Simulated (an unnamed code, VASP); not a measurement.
## SiO2: VASP beside the unnamed code

```
CELL_PARAMETERS angstrom
-4.50525 4.50525 2.63651
4.50525 -4.50525 2.63651
4.38037 4.63014 -2.56343
ATOMIC_POSITIONS crystal
Si 0.17405 0.18279 0.35377
Si 0.82738 0.18112 0.00874
Si 0.17262 0.81888 0.99126
Si 0.82595 0.81721 0.64623
O 0.50000 0.50000 0.50000
O 0.00000 0.50000 0.00000
O 0.50000 0.00000 0.00000
O 0.00000 0.00000 0.50000
O 0.00107 0.22773 0.22663
O 0.80721 0.99849 0.80873
O 0.19279 0.00151 0.19127
O 0.99893 0.77227 0.77337
```

Change from the starting cell: shear of c along a, cell held, atoms relaxed: +3.0 %.

Alike in both runs: functional PBE; k mesh 6 × 6 × 6; occupations gaussian, width 0.02 eV; no spin polarisation.

The unnamed code relaxed the structure, and its values are those at the end. VASP's run is a single point on that final structure, the one shown.

```csv
,VASP,unnamed code
version,VASP 6.6.1,unnamed code
potentials or method,"VASP PAW PBE potentials, release 64 (Si, O), cutoff 520 eV","scalar-relativistic, plane waves, PAW"
valence electrons in the cell,64,64
```

|  | VASP | unnamed code | unnamed code less VASP |
| --- | --- | --- | --- |
| gap on the k mesh at the Fermi level (eV) | 5.33 | 5.34 | +0.003 |
| least direct gap on the mesh (eV) | 5.34 | 5.34 | +0.002 |
| pressure (GPa) | -0.6 | -0.6 | -0.03 |
| rms of the force components (eV/Å) | 0.012 | 0.002 | -0.0096 |

The unnamed code's warnings: stress scf threshold loose.

Time and hardware:

|  | VASP | unnamed code |
| --- | --- | --- |
| wall time | not given | 94 s |
| run on | 1 core | 2 threads |
| processor | virtual AMD Turin | Arm Neoverse V2 |
| launch command | `mpirun -np 1 vasp_std > vasp.out` | `dft run input.yaml --threads 2 --pin off --max-ram 5120MiB --backend cpu --events-out ev --progress --plain --runs-dir out` |

Each time is that of a single run on a shared host, so it is rough. The unnamed code's time covers its whole relaxation, of 4 steps. The unnamed code was a development build. These times show the scale of the cost.
